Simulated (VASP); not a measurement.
Input of a VASP 6.6.1 run:

INCAR

```
ALGO = Normal
EDIFF = 1E-7
ENCUT = 520
GGA = CA
ISIF = 2
ISMEAR = -1
LASPH = True
LCHARG = False
LREAL = False
LWAVE = False
NBANDS = 36
NELM = 100
PREC = Accurate
SIGMA = 0.1
```

File KPOINTS:

```
k-points
0
Gamma
  16 16 5
```

File POSCAR:

```
Ge
1.0
    2.9685871506      0.0000000000      0.0000000000
   -1.4842935753      2.5708718857      0.0000000000
    0.0000000000      0.0000000000      9.4616432492
Ge
4
Direct
    0.0000000000      0.0000000000      0.0000000000
    1.0000000000      0.0000000000      0.5000000000
    0.3333333333      0.6666666667      0.2500000000
    0.6666666667      0.3333333333      0.7500000000
```

Potentials or basis: VASP PAW LDA potentials, release 64 (Ge_d).

Command:

```sh
$ cat potpaw_LDA.64/Ge_d/POTCAR > POTCAR
$ mpirun -np 1 vasp_std > vasp.out
```

What does it give for the pressure?

1.2 GPa.

What does it give for the band gap on the k mesh?

Zero (bands 28 and 29 overlap by 9.63 eV).

Stress tensor (GPa, compression positive):
```
0.89 0.00 0.00
0.00 0.89 0.00
0.00 0.00 1.69
```

Time and hardware: the LDA single point behind this (4 atoms in its input) took 1.8 min of wall time on one MPI rank of Intel Xeon 6975P-C (Granite Rapids). The host was shared with other jobs, which can slow a run.
